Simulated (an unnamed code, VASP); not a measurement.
**Two plane-wave programs on AlN**

```
CELL_PARAMETERS angstrom
-1.63784 2.83682 0.00000
0.00000 0.00000 4.10063
4.91352 2.83682 0.00000
ATOMIC_POSITIONS crystal
Al 0.53785 0.75000 0.12881
Al 0.00000 0.75000 0.66667
Al 0.00000 0.25000 0.33333
Al 0.50000 0.25000 0.83333
N 0.50000 0.25000 0.16667
N 0.00000 0.25000 0.66667
N 0.00000 0.75000 0.33333
N 0.50000 0.75000 0.83333
```

Alike in both runs: task single point; functional LDA; k mesh 8 × 6 × 4; occupations gaussian, width 0.05 eV; no spin polarisation.

|  | VASP | unnamed code |
| --- | --- | --- |
| version | VASP 6.6.1 | unnamed code |
| potentials or method | VASP PAW LDA potentials, release 64 (Al, N) | scalar-relativistic, plane waves, PAW |
| plane-wave cutoff (eV) | 520 | 420 |
| valence electrons in the cell | 32 | 32 |

VASP gave:

```
gap on the k mesh at the Fermi level (eV)                     : 3.25
least direct gap on the mesh (eV)                             : 3.25
pressure (GPa)                                                : 3.6
traceless stress, the component that is largest in VASP (GPa) : 7.22
rms of the force components (eV/Å)                            : 1.612
```

Q: What did the unnamed code give for the same quantities?

A: gap on the k mesh at the Fermi level (eV): 3.25; least direct gap on the mesh (eV): 3.25; pressure (GPa): 2.9; traceless stress, the component that is largest in VASP (GPa): 7.00; rms of the force components (eV/Å): 1.590.

The unnamed code warns that its potentials were made for another functional, while VASP's fit it. LDA's correlation is that of Perdew and Zunger in VASP and of Perdew and Wang (1992) in the unnamed code. Atom by atom the forces differ by 0.024 eV/Å (rms over components).

Cost of the runs:

|  | VASP | unnamed code |
| --- | --- | --- |
| wall time | not given | 10 s |
| run on | 1 core | 2 threads |
| processor | AMD EPYC 9R45 (Zen 5) | Arm Neoverse N1 |
| launch command | `mpirun -np 1 vasp_std > vasp.out` | `dft run input.yaml --threads 2 --pin off --max-ram 4096MiB --backend cpu --events-out ev --progress --plain --runs-dir out` |

Each run was timed once on a shared host, so it is rough. A time includes anything else that the run computed. The unnamed code was a development build. These times show the scale of the cost.
